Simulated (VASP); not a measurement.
# InRuI2: single point with LDA

The system is InRuI2.

```
I Ru In
1.0
     3.91815    0.00000    0.00000
     0.00000    3.91815    0.00000
     0.00000    0.00000    8.53308
I Ru In
2 1 1
Cartesian
  1.9591 1.9591 1.8455
  1.9591 1.9591 6.6875
  0.0000 0.0000 0.0000
  0.0000 0.0000 4.2665
```

| Quantity | Value |
| --- | --- |
| Program | VASP 6.6.1 |
| Task | single point |
| Functional | LDA |
| Potentials or basis | VASP PAW LDA potentials, release 64 (I, Ru_pv, In_d) |
| Cutoff | 500 eV |
| k mesh | 9 × 9 × 4 |
| Occupations | fermi-dirac, width 0.1 eV |
| Spin | no spin polarisation |
| Dipole correction | no |
| Further INCAR settings | ALGO = Normal; EDIFF = 1e-06; NBANDS = 28 |

```json
{"Pressure": "-9.1 GPa", "Largest force": "0.834 eV/Å", "Band gap on the k mesh": "zero (an odd number of electrons rules out a gap without spin polarisation)"}
```

Forces in eV/Å, atoms in the order of the input:
```
I    0.000  0.000 -0.834
I    0.000  0.000  0.834
Ru   0.000  0.000  0.000
In   0.000  0.000  0.000
```

Stress tensor (GPa, compression positive):
```
-9.36  0.00  0.00
 0.00 -9.36  0.00
 0.00  0.00 -8.49
```

Levels at points of the mesh, in eV from the Fermi level:
```csv
k point,band 19,band 20,band 21,band 22,band 23,band 24
"(0.00, 0.00, 0.00)",-0.61,-0.41,0.35,0.35,1.81,2.36
"(0.00, 0.00, 0.50)",-0.59,-0.41,0.25,0.25,0.68,4.04
```

It took 4.5 min on 1 thread of Intel(R) Xeon(R) Processor (Emerald Rapids), on a shared host, peak memory 0.3 GiB.

Caveat: the cell stands under tension; spin-orbit coupling is left out, which moves the levels of the heavy elements; an odd number of electrons without spin polarisation forces a metal; a magnetic or distorted state may lie lower.
